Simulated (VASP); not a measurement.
Wanted: the native input for a VASP 6.6.1 run.

- Task: single point
- Functional: PBE
- Potentials or basis: VASP PAW PBE potentials, release 64 (Sc_sv, H)
- Cutoff: 520 eV
- k mesh: 3 × 2 × 3
- Occupations: gaussian, width 0.05 eV
- Spin: no spin polarisation
- Dipole correction: no
- Further INCAR settings: ALGO = Normal; EDIFF = 1e-07; NBANDS = 78

The structure of Sc12H (a cell with a defect) lies in POSCAR:

```
Sc12H
1.0
    6.6200000000      0.0000000000      0.0000000000
   -4.9650000000      8.5996320000      0.0000000000
    0.0000000000      0.0000000000      5.2761400000
Sc H
12 1
Direct
   -0.0019409712     -0.0006781545      0.0053513326
    0.1652807916      0.2217809371      0.5022236369
   -0.0008038219      0.3334220934      0.0018561975
    0.1654544940      0.5554987167      0.4987271330
   -0.0000407349      0.6662668359     -0.0007223720
    0.1659102815      0.8880282281      0.5018804141
    0.4984774873     -0.0010370435      0.0008911614
    0.6649890635      0.2210727070      0.4975782229
    0.4986783713      0.3325321619     -0.0027891812
    0.6658559917      0.5550993864      0.4943837137
    0.4980817292      0.6664229539     -0.0020981058
    0.6640208777      0.8880778545      0.5004398099
    0.3316283401      0.7771492631      1.2497958770
```

One way to write it, as run:

INCAR

```
SYSTEM = Sc12H
PREC = Accurate
ENCUT = 520
EDIFF = 1E-7
ISMEAR = 0
SIGMA = 0.05
LREAL = .False.
LASPH = .True.
NELM = 60
ALGO = Normal
ISIF = 2
LWAVE = .False.
LCHARG = .True.
GGA = PE
LELF = .True.
LVHAR = .True.
NBANDS = 78
```

KPOINTS

```
regular mesh
0
Gamma
  3 2 3
  0 0 0
```

Potentials or basis: VASP PAW PBE potentials, release 64 (Sc_sv, H).

Launch:

```bash
$ cat potpaw_PBE.64/Sc_sv/POTCAR potpaw_PBE.64/H/POTCAR > POTCAR
$ mpirun -np 1 vasp_std > vasp.out
```

It gave:

```yaml
Pressure: -1.0 GPa
Largest_force: 0.017 eV/Å
Band_gap_on_the_k_mesh: zero (an odd number of electrons rules out a gap without spin polarisation)
```

Caveat: the k points lie up to 0.40 Å⁻¹ apart, too coarse for converged energies and pressures of a metal.

It took 9.5 min on 1 thread of Intel(R) Xeon(R) Platinum 8259CL CPU @ 2.50GHz (Skylake/Cascade Lake), with other jobs on the host, peak memory 0.48 GiB.
